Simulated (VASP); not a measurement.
Input of a VASP 6.6.1 run:

File INCAR:

```
SYSTEM = Ag
  PREC = Accurate
  ENCUT = 500
  EDIFF = 1E-6
  ISMEAR = -1
  SIGMA = 0.05
  LREAL = .FALSE.
  LASPH = .TRUE.
  NELM = 120
  ALGO = Normal
  ISIF = 2
  LWAVE = .FALSE.
  LCHARG = .TRUE.
  GGA = PS
  LELF = .TRUE.
  LVHAR = .TRUE.
  NBANDS = 12
  GGA_COMPAT = .FALSE.
```

File KPOINTS:

```
Automatic mesh
0
G
  17 17 17
  0 0 0
```

Contents of POSCAR:

```
Ag
1.0
    0.0000000000      2.0265979102      2.0265979102
    2.0265979102      0.0000000000      2.0265979102
    2.0265979102      2.0265979102      0.0000000000
Ag
1
Direct
    0.0000000000      0.0000000000      0.0000000000
```

Potentials or basis: VASP PAW PBE potentials, release 64 (Ag).

The run is started by

```console
$ cat potpaw_PBE.64/Ag/POTCAR > POTCAR
$ mpirun -np 1 vasp_std > vasp.out
```

(1) What does it give for the pressure?

(2) What does it give for the band gap on the k mesh?

## Answers

(1) -0.2 GPa.

(2) zero (an odd number of electrons rules out a gap without spin polarisation).

Caveat: the PAW data sets were made with another functional, which shifts forces and pressure a little.

Timing: the PBEsol single point behind this needed 22 s of wall time on one MPI rank of Intel Xeon 8481C. The host was shared with other jobs, which can slow a run.
